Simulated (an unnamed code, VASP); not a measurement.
## One calculation of CsI, two programs

The input POSCAR:

```
CsI
1.0
    4.5667002916      0.0000000000      0.0000000000
    0.0000000000      4.5667002916      0.0000000000
    0.0000000000      0.0000000000      4.5667002916
Cs I
1 1
Direct
    0.0000000000      0.0000000000      0.0000000000
    0.5000000000      0.5000000000      0.5000000000
```

Contents of INCAR.step1:

```
SYSTEM = CsI
PREC = Accurate
ENCUT = 550
ISMEAR = 0
SIGMA = 0.05
LREAL = .FALSE.
LASPH = .TRUE.
NELM = 120
NBANDS = 15
GGA = PE
ALGO = Normal
EDIFF = 1E-5
LWAVE = .TRUE.
LCHARG = .FALSE.
GGA_COMPAT = .FALSE.
```

The input INCAR.step2:

```
SYSTEM = CsI
PREC = Accurate
ENCUT = 550
EDIFF = 1E-6
ISMEAR = 0
SIGMA = 0.05
LREAL = .FALSE.
LASPH = .TRUE.
NELM = 120
ALGO = Normal
ISIF = 2
LWAVE = .FALSE.
LCHARG = .FALSE.
METAGGA = R2SCAN
LMIXTAU = .TRUE.
NBANDS = 15
ISTART = 1
GGA_COMPAT = .FALSE.
```

KPOINTS

```
regular mesh
0
G
  8 8 8
  0 0 0
```

Input for the unnamed code:

```yaml
crystal:
  lattice:
    - [4.5667002916, 0.0, 0.0]
    - [0.0, 4.5667002916, 0.0]
    - [0.0, 0.0, 4.5667002916]
  atoms:
    - { symbol: Cs, position: [0.0, 0.0, 0.0] }
    - { symbol: I, position: [0.5, 0.5, 0.5] }
basis:
  ecutwfc: 500
  ecutrho_ratio: 4
kpoints:
  mp_grid: { grid: [8, 8, 8] }
hamiltonian:
  xc: r2scan
scf:
  occupations: { method: gaussian, width: 0.05 }
output:
  forces: true
  stress: true
  eigenvalues: true
```

Alike in both runs: task single point; functional r2SCAN; k mesh 8 × 8 × 8; occupations gaussian, width 0.05 eV; no spin polarisation.

```csv
,VASP,unnamed code
version,VASP 6.6.1,unnamed code
potentials or method,"VASP PAW PBE potentials, release 64 (Cs_sv, I)","scalar-relativistic, plane waves, PAW"
plane-wave cutoff (eV),550,500
valence electrons in the cell,16,26
```

```csv
,VASP,unnamed code,unnamed code less VASP
gap on the k mesh at the Fermi level (eV),4.60,4.62,+0.019
least direct gap on the mesh (eV),4.69,4.70,+0.016
pressure (GPa),0.4,0.4,-0.04
```

VASP's potentials were made for PBE, not for r2SCAN. VASP's potentials hold 16 valence electrons a cell and the unnamed code's 26, so a difference there can come from the potentials and not from the codes.

Neither program's run includes spin-orbit coupling.

Cost of the runs:

|  | unnamed code | VASP |
| --- | --- | --- |
| wall time | 3.7 s | not given |
| run on | 4 threads | 1 core |
| processor | Arm Neoverse V1 | Intel Xeon Platinum 8259CL (Skylake/Cascade Lake) |
| launch command | `dft run input.yaml --threads 4 --pin off --max-ram 9216MiB --backend cpu --events-out ev --progress --plain --runs-dir out` | `mpirun -np 1 vasp_std > vasp.out` |

Each time is that of a single run on a host shared with other jobs, which can slow it. A run may also have computed things that aren't shown. The unnamed code was a development build. These times show the scale of the cost.
